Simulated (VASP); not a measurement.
Here is a VASP 6.6.1 calculation.

Contents of INCAR:

```
PREC = Accurate ; ENCUT = 520
EDIFF = 1E-6 ; ISMEAR = 0
SIGMA = 0.1 ; LREAL = False
LASPH = True ; NELM = 60
ALGO = Fast ; ISIF = 2
LWAVE = False ; LCHARG = False
GGA = PE ; NBANDS = 15
```

Contents of KPOINTS:

```
Automatic mesh
0
Gamma
  21 21 12
```

File POSCAR:

```
Fe
1.0
    2.5424967806      0.0000000000      0.0000000000
   -1.2712483903      2.2018668011      0.0000000000
    0.0000000000      0.0000000000      4.0078478397
Fe
2
Direct
    0.3333333333      0.6666666667      0.2500000000
    0.6666666667      0.3333333333      0.7500000000
```

Potentials or basis: VASP PAW PBE potentials, release 64 (Fe).

Run with:

```bash
$ cat potpaw_PBE.64/Fe/POTCAR > POTCAR
$ mpirun -np 1 vasp_std > vasp.out
```

(1) Estimate the pressure.

(2) What does it give for the band gap on the k mesh?

## Answers

(1) -22.4 GPa.

(2) zero (band 8 reaches 6.63 eV, above the bottom of band 9 at 5.00 eV).

Caveat: the run has no spin polarisation.

Cost: the PBE single point behind this (2 atoms in its input) took 69 s (wall time) on one MPI rank of Intel Xeon 6975P-C (Granite Rapids). The host was shared, so the time is rough.
